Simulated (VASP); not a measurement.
# AgI (P6_3mc) in VASP: a series of runs

The runs below take AgI through relaxation of cell and atoms, with PBEsol.

Everything below comes from runs of VASP 6.6.1. Logs are shortened: lines on timing, memory, paths and dates and some standing lists are left out, and cuts for length are marked.

## 1. The cell of the first run

The structure is hexagonal, space group P6_3mc (No. 186). The conventional cell has a = 4.590 Å, b = 4.590 Å, c = 7.520 Å, α = 90.00°, β = 90.00°, γ = 120.00°. Within 3.7 Å of I (site symmetry 3m) lie 4 Ag at 2.78 to 2.82 Å. Within 3.7 Å of Ag (site symmetry 3m) lie 4 I at 2.78 to 2.82 Å.

## 2. Relaxation of cell and atoms, PBEsol, target pressure 5 GPa, at which the enthalpy is minimised

The input, INCAR:

```
SYSTEM = AgI
ALGO = Normal
EDIFF = 1E-7
EDIFFG = -0.02
ENCUT = 500
GGA = PS
GGA_COMPAT = .FALSE.
IBRION = 2
ISIF = 3
ISMEAR = -1
LASPH = .TRUE.
LCHARG = .FALSE.
LREAL = .FALSE.
LWAVE = .FALSE.
NELM = 120
NELMIN = 4
NSW = 80
PREC = Accurate
PSTRESS = 50.0
SIGMA = 0.05
```

The input, KPOINTS:

```
k-points
0
G
  7 7 4
  0 0 0
```

The input, POSCAR:

```
AgI
1.0
    4.5900000000      0.0000000000      0.0000000000
   -2.2950000000      3.9750566034      0.0000000000
    0.0000000000      0.0000000000      7.5200000000
I Ag
2 2
Direct
    0.3333333333      0.6666666667      0.5000000000
    0.6666666667      0.3333333333      0.0000000000
    0.3333333333      0.6666666667      0.1300000000
    0.6666666667      0.3333333333      0.6300000000
```

Potentials or basis: VASP PAW PBE potentials, release 64 (I, Ag).

Command:

```
> cat potpaw_PBE.64/I/POTCAR potpaw_PBE.64/Ag/POTCAR > POTCAR
> mpirun -np 1 vasp_std > vasp.out
```

OUTCAR:

```text
SYSTEM = AgI
   EDIFF = 1E-7
   EDIFFG = -0.02
   ENCUT = 500
   GGA = PS
   IBRION = 2
   ISIF = 3
   ISMEAR = -1
   LASPH = .TRUE.
   LREAL = .FALSE.
   NELM = 120
   NELMIN = 4
   NSW = 80
   PREC = Accurate
   PSTRESS = 50.0

 ion  position               nearest neighbor table
   1  0.333  0.667  0.500-   3 2.78   4 2.82   4 2.82   4 2.82
   2  0.667  0.333  0.000-   4 2.78   3 2.82   3 2.82   3 2.82
   3  0.333  0.667  0.130-   1 2.78   2 2.82   2 2.82   2 2.82
   4  0.667  0.333  0.630-   2 2.78   1 2.82   1 2.82   1 2.82

  LATTYP: Found a hexagonal cell.
 ALAT       =     4.5900000000
 C/A-ratio  =     1.6383442266

  Lattice vectors:

 A1 = (   4.5900000000,   0.0000000000,   0.0000000000)
 A2 = (  -2.2950000000,   3.9750566034,   0.0000000000)
 A3 = (   0.0000000000,   0.0000000000,   7.5200000000)

Analysis of symmetry for initial positions (statically):
=====================================================================
 Subroutine PRICEL returns:
 Original cell was already a primitive cell.

 Routine SETGRP: Setting up the symmetry group for a
 hexagonal supercell.

 Subroutine GETGRP returns: Found 12 space group operations
 (whereof  6 operations were pure point group operations)
 out of a pool of 24 trial point group operations.

The static configuration has the point symmetry C_3v.
 The point group associated with its full space group is C_6v.

Analysis of symmetry for dynamics (positions and initial velocities):
=====================================================================
 Subroutine PRICEL returns:
 Original cell was already a primitive cell.

 Routine SETGRP: Setting up the symmetry group for a
 hexagonal supercell.

 Subroutine GETGRP returns: Found 12 space group operations
 (whereof  6 operations were pure point group operations)
 out of a pool of 24 trial point group operations.

The dynamic configuration has the point symmetry C_3v.
 The point group associated with its full space group is C_6v.

 Subroutine INISYM returns: Found 12 space group operations
 (whereof  6 operations are pure point group operations),
 and found     1 'primitive' translations

----------------------------------------------------------------------------------------

                                     Primitive cell

  volume of cell :     137.2062

  direct lattice vectors                    reciprocal lattice vectors
     4.590000000  0.000000000  0.000000000     0.217864924  0.125784372  0.000000000
    -2.295000000  3.975056603  0.000000000     0.000000000  0.251568745  0.000000000
[... 92 lines left out ...]
   IBRION =      2    ionic relax: 0-MD 1-quasi-New 2-CG
   NFREE  =      1    steps in history (QN), initial steepest desc. (CG)
   ISIF   =      3    stress and relaxation
   ISYM   =      2    0-nonsym 1-usesym 2-fastsym
   POTIM  = 0.5000    time-step for ionic-motion
   TEBEG  =    0.0;   TEEND  =   0.0 temperature during run
   PSTRESS=   50.0 pullay stress
   NELECT =      36.0000    total number of electrons
   NUPDOWN=      -1.0000    fix difference up-down
   EMIN   =  10.00;   EMAX   =-10.00  energy-range for DOS
   EFERMI =   0.00;   METHOD = LEGACY
   ISMEAR =    -1;   SIGMA  =   0.05  broadening in eV -4-tet -1-fermi 0-gaus
   EFERMI_NEDOS =   21; number of points for ismear=-14 and -15
   IALGO  =     38    algorithm
   IMIX   =      4    mixing-type and parameters
     AMIX     =   0.40;   BMIX     =  1.00
     AMIX_MAG =   1.60;   BMIX_MAG =  1.00
  volume/ion in A,a.u.               =      34.30       231.48
  Fermi-wavevector in a.u.,A,eV,Ry     =   1.048056  1.980538 14.944923  1.098421
  Thomas-Fermi vector in A             =   2.182962
   LORBIT       =      0    0 simple, 1 ext, 2 COOP (PROOUT), +10 PAW based schemes
   GGA     = PS    functional components
   LHFCALC =     F    Hartree Fock is set to
   AEXX    =    0.0000 exact exchange contribution
   IVDW    =     0    specifies the selected vdW correction
   LEPSILON=     F    determine dielectric tensor
   LRPA    =     F    only Hartree local field effects (RPA)
 conjugate gradient relaxation of ions
 non-spin polarized calculation
  energy-cutoff  :      500.00
  volume of cell :      137.21
 maximum number of plane-waves:      3525
 NGX is ok and might be reduce to    36
   NGX = 17   NGY = 17   NGZ = 27

--------------------------------------- Ionic step        1  -------------------------------------------

 number of electron      36.0000011 magnetization

 Free energy of the ion-electron system (eV)
  ---------------------------------------------------
  ext. energy  EPLUGINS =         0.00000000
  ---------------------------------------------------
  free energy    TOTEN  =       -10.89942899 eV

  energy without entropy =      -10.89942887  energy(sigma->0) =      -10.89942893

------------------------ aborting loop because EDIFF is reached ----------------------------------------

  FORCE on cell =-STRESS in cart. coord.  units (eV):
  Direction    XX          YY          ZZ          XY          YZ          ZX
  --------------------------------------------------------------------------------------
  -------------------------------------------------------------------------------------
  Total       -0.7712100     -0.7712100     -0.3773612      0.0000000      0.0000000      0.0000000
  in kB       -9.0055328     -9.0055328     -4.4065025      0.0000000      0.0000000      0.0000000
  external PRESSURE =     -57.4725227 kB  Pullay stress =      50.0000000 kB
[... 27 lines left out ...]
--------------------------------------- Ionic step        2  -------------------------------------------

 number of electron      36.0000002 magnetization

 E-fermi :   5.9081     XC(G=0):  -9.5053

 val. band max:        5.2599363496   @ k =   0.0000   0.0000   0.0000
 cond. band min:       6.5110294999   @ k =   0.0000   0.0000   0.0000
 fundamental gap:      1.2510931503
 Fermi energy:         5.9080947507

 k-point     1 :       0.0000    0.0000    0.0000
  band No.  band energies     occupation
      1      -8.7530      2.00000
      2      -8.2755      2.00000
      3      -0.2784      2.00000
      4      -0.2577      2.00000
      5      -0.1898      2.00000
      6      -0.1898      2.00000
[... 788 lines left out ...]
--------------------------------------- Ionic step        7  -------------------------------------------

 number of electron      36.0000001 magnetization

 Free energy of the ion-electron system (eV)
  ---------------------------------------------------
  ext. energy  EPLUGINS =         0.00000000
  ---------------------------------------------------
  free energy    TOTEN  =       -10.72117709 eV

  energy without entropy =      -10.72117699  energy(sigma->0) =      -10.72117704

 E-fermi :   5.2174     XC(G=0):  -9.2529

 val. band max:        4.5767309773   @ k =   0.0000   0.0000   0.0000
 cond. band min:       5.8101072803   @ k =   0.0000   0.0000   0.0000
 fundamental gap:      1.2333763030
 Fermi energy:         5.2173576237

 k-point     1 :       0.0000    0.0000    0.0000
  band No.  band energies     occupation
      1      -9.0782      2.00000
      2      -8.6645      2.00000
      3      -0.5622      2.00000
      4      -0.5465      2.00000
      5      -0.4939      2.00000
      6      -0.4939      2.00000
[... 624 lines left out ...]
  energy  without entropy=      -10.7211769893  energy(sigma->0) =      -10.72117704

  enthalpy is  TOTEN    =        -6.9684402432 eV   P V=        3.7527368454

 reached required accuracy - stopping structural energy minimisation
```

OSZICAR:

```text
N       E                     dE             d eps       ncg     rms          rms(c)
DAV:   1     0.204620583924E+03    0.20462E+03   -0.15368E+04  1056   0.136E+03
DAV:   2     0.177738505818E+00   -0.20444E+03   -0.19878E+03  1222   0.259E+02
DAV:   3    -0.109276230095E+02   -0.11105E+02   -0.11056E+02  1272   0.600E+01
[... 80 lines left out ...]
DAV:   7    -0.107211766493E+02    0.52148E-05   -0.18821E-05  1098   0.570E-02    0.515E-03
DAV:   8    -0.107211772765E+02   -0.62716E-06   -0.56661E-06  1146   0.139E-02    0.627E-03
DAV:   9    -0.107211773037E+02   -0.27281E-07   -0.14628E-06  1074   0.608E-03    0.786E-03
DAV:  10    -0.107211770904E+02    0.21331E-06   -0.56863E-07  1078   0.401E-03    0.642E-04
DAV:  11    -0.107211770886E+02    0.18108E-08   -0.96326E-09   540   0.923E-04
   7 F= -.69684402E+01 E0= -.69684402E+01  d E =-.143882E-03
```

CONTCAR:

```text
AgI
   1.00000000000000
     4.3799460190766384    0.0000000000000000    0.0000000000000000
    -2.1899730095383192    3.7931445197569280    0.0000000000000000
     0.0000000000000000    0.0000000000000000    7.2380327119674863
  I               Ag
     2     2
Direct
     0.3333333332999970    0.6666666667000030    0.5006926579150055
     0.6666666667000030    0.3333333332999970    0.0006926579150055
     0.3333333332999970    0.6666666667000030    0.1293073420849971
     0.6666666667000030    0.3333333332999970    0.6293073420849971

  0.00000000E+00  0.00000000E+00  0.00000000E+00
  0.00000000E+00  0.00000000E+00  0.00000000E+00
  0.00000000E+00  0.00000000E+00  0.00000000E+00
  0.00000000E+00  0.00000000E+00  0.00000000E+00
```

It took 12 min on 1 thread of AMD EPYC 7R43 (Zen 3), shared host; peak memory 0.25 GiB.

What came out:

- Free energy: -10.7212 eV
- Relaxed volume: 30.06 Å³/atom
- Relaxed cell: a = 4.380 Å, b = 4.380 Å, c = 7.238 Å, α = 90.00°, β = 90.00°, γ = 120.00°
- Space group after relaxing (to 0.1 Å): P6_3mc (No. 186)
- Energy change on relaxing (the run minimises the enthalpy): +44.6 meV/atom
- Ionic steps: 7
- Pressure after relaxing: 4.9 GPa
- Band gap on the k mesh: 1.23 eV

Forces on the atoms (eV/Å):
```
I    0.000  0.000 -0.003
I    0.000  0.000 -0.003
Ag   0.000  0.000  0.003
Ag   0.000  0.000  0.003
```

The path:
```tsv
step	energy change (eV)	largest force (eV/Å)	pressure (GPa)	volume (Å³)
1	0.0000	0.0787	-0.75	137.21
2	0.4269	0.0467	8.37	114.19
3	0.1846	0.0678	5.01	120.09
4	0.1949	0.0669	5.18	119.76
5	0.1945	0.0209	5.17	119.74
6	0.1943	0.0044	5.17	119.74
7	0.1783	0.0028	4.92	120.25
```

Final structure:
```
I Ag
1.0
     4.37995    0.00000    0.00000
    -2.18997    3.79314    0.00000
     0.00000    0.00000    7.23803
I Ag
2 2
Direct
  0.33333 0.66667 0.50069
  0.66667 0.33333 0.00069
  0.33333 0.66667 0.12931
  0.66667 0.33333 0.62931
```

Caveat: the cell is relaxed towards a set pressure, so the run minimises the enthalpy, not the energy; the PAW data sets were made with another functional, which shifts forces and pressure a little; spin-orbit coupling is left out, which moves the levels of the heavy elements. A hybrid or GW would open this gap; PBEsol tends to underestimate it.

## 3. Relaxation of cell and atoms, PBEsol, target pressure 10 GPa, at which the enthalpy is minimised

The input, INCAR:

```
SYSTEM = AgI
PREC = Accurate ; ENCUT = 500
EDIFF = 1E-7 ; ISMEAR = -1
SIGMA = 0.05 ; LREAL = .FALSE.
LASPH = .TRUE. ; NELM = 120
ALGO = Normal ; ISIF = 3
LWAVE = .FALSE. ; LCHARG = .FALSE.
GGA = PS ; IBRION = 2
NSW = 80 ; EDIFFG = -0.02
PSTRESS = 100.0 ; GGA_COMPAT = .FALSE.
NELMIN = 4
```

The input, KPOINTS:

```
Automatic mesh
0
G
  7 7 4
  0 0 0
```

POSCAR is that of step 2.

Potentials or basis: VASP PAW PBE potentials, release 64 (I, Ag).

Command:

```
> cat potpaw_PBE.64/I/POTCAR potpaw_PBE.64/Ag/POTCAR > POTCAR
> mpirun -np 1 vasp_std > vasp.out
```

Run time: 35 min. Hardware: 1 thread of AMD EPYC 7R43 (Zen 3), shared host; peak memory 0.32 GiB.

It converged, with:

```yaml
Free_energy: -10.1855 eV
Relaxed_volume: 27.22 Å³/atom
Relaxed_cell: a = 4.010 Å, b = 4.010 Å, c = 7.819 Å, α = 90.00°, β = 90.00°, γ = 120.00°
Space_group_after_relaxing_to_0.1_Å: P6_3mc (No. 186)
Energy_change_on_relaxing_the_run_minimises_the_enthalpy: +178.5 meV/atom
Ionic_steps: 39
Pressure_after_relaxing: 10.0 GPa
Largest_force_after_relaxing: 0.009 eV/Å
Band_gap_on_the_k_mesh: 0.90 eV
```

Forces on the atoms (eV/Å):
```
I    0.000  0.000  0.009
I    0.000  0.000  0.009
Ag   0.000  0.000 -0.009
Ag   0.000  0.000 -0.009
```

Stress tensor (GPa, compression positive):
```
 9.94  0.00  0.00
 0.00  9.94  0.00
 0.00  0.00 10.05
```

The path:
| step | energy change (eV) | largest force (eV/Å) | pressure (GPa) | volume (Å³) |
| --- | --- | --- | --- | --- |
| 1 | 0.0000 | 0.0787 | -0.75 | 137.21 |
| 2 | 2.2446 | 0.0410 | 27.13 | 96.40 |
| 3 | 0.5322 | 0.0964 | 9.65 | 112.34 |
| 4 | 0.5606 | 0.0959 | 9.98 | 111.88 |
| 5 | 0.5904 | 0.0957 | 10.33 | 111.41 |
| 6 | 0.5348 | 0.0863 | 9.67 | 112.27 |
| 7 | 0.5540 | 0.0215 | 9.92 | 111.95 |
| 8 | 0.5547 | 0.0192 | 9.92 | 111.94 |
| 9 | 0.5649 | 0.0310 | 10.05 | 111.77 |
| 10 | 0.5694 | 0.0362 | 10.10 | 111.70 |
| 11 | 0.5693 | 0.0363 | 10.09 | 111.70 |
| 12 | 0.5691 | 0.0365 | 10.09 | 111.69 |
| 13 | 0.5690 | 0.0368 | 10.08 | 111.68 |
| 14 | 0.5688 | 0.0356 | 10.06 | 111.66 |
| 15 | 0.5691 | 0.0266 | 9.99 | 111.60 |
| 16 | 0.5729 | 0.0244 | 9.80 | 111.43 |
| 17 | 0.6058 | 0.2897 | 9.23 | 110.87 |
| 18 | 0.5833 | 0.1403 | 9.55 | 111.20 |
| 19 | 0.5902 | 0.1928 | 9.44 | 111.08 |
| 20 | 0.5904 | 0.1932 | 9.43 | 111.08 |
| 21 | 0.5910 | 0.1948 | 9.42 | 111.07 |
| 22 | 0.5922 | 0.1983 | 9.40 | 111.05 |
| 23 | 0.5947 | 0.2060 | 9.36 | 111.00 |
| 24 | 0.6004 | 0.2232 | 9.28 | 110.90 |
| 25 | 0.6026 | 0.2155 | 9.29 | 110.85 |
| 26 | 0.6094 | 0.1928 | 9.35 | 110.72 |
| 27 | 0.6234 | 0.1472 | 9.46 | 110.44 |
| 28 | 0.6537 | 0.0565 | 9.70 | 109.89 |
| 29 | 0.7230 | 0.1238 | 10.20 | 108.77 |
| 30 | 0.6912 | 0.0446 | 9.96 | 109.26 |
| 31 | 0.6933 | 0.0500 | 9.99 | 109.23 |
| 32 | 0.6964 | 0.0470 | 10.01 | 109.18 |
| 33 | 0.7055 | 0.0377 | 10.09 | 109.03 |
| 34 | 0.7242 | 0.0184 | 10.23 | 108.73 |
| 35 | 0.7221 | 0.0107 | 10.18 | 108.76 |
| 36 | 0.7177 | 0.0070 | 10.07 | 108.83 |
| 37 | 0.7095 | 0.0436 | 9.86 | 108.96 |
| 38 | 0.7148 | 0.0195 | 10.00 | 108.87 |
| 39 | 0.7139 | 0.0094 | 9.97 | 108.88 |

Final structure:
```yaml
crystal:
  lattice:
    - [4.00999, 0.00000, 0.00000]
    - [-2.00499, 3.47275, 0.00000]
    - [0.00000, 0.00000, 7.81900]
  atoms:
    - { symbol: I, position: [0.33333, 0.66667, 0.47913] }
    - { symbol: I, position: [0.66667, 0.33333, 0.97913] }
    - { symbol: Ag, position: [0.33333, 0.66667, 0.15087] }
    - { symbol: Ag, position: [0.66667, 0.33333, 0.65087] }
```

Levels at points of the mesh, in eV from the valence-band top:
| k point | band 16 | band 17 | band 18 | band 19 | band 20 | band 21 |
| --- | --- | --- | --- | --- | --- | --- |
| (0.00, 0.00, 0.00) | -0.90 | 0.00 | 0.00 | 0.90 | 3.65 | 4.71 |
| (0.00, 0.00, 0.50) | -0.54 | -0.54 | -0.54 | 2.99 | 2.99 | 5.37 |

Caveat: the cell is relaxed towards a set pressure, so the run minimises the enthalpy, not the energy; the volume moved by over 15 % at a fixed basis, so the end points are rough; the PAW data sets were made with another functional, which shifts forces and pressure a little; spin-orbit coupling is left out, which moves the levels of the heavy elements. PBEsol gaps usually lie below the measured ones, often by a third to a half.

[end of part 1 of 2]
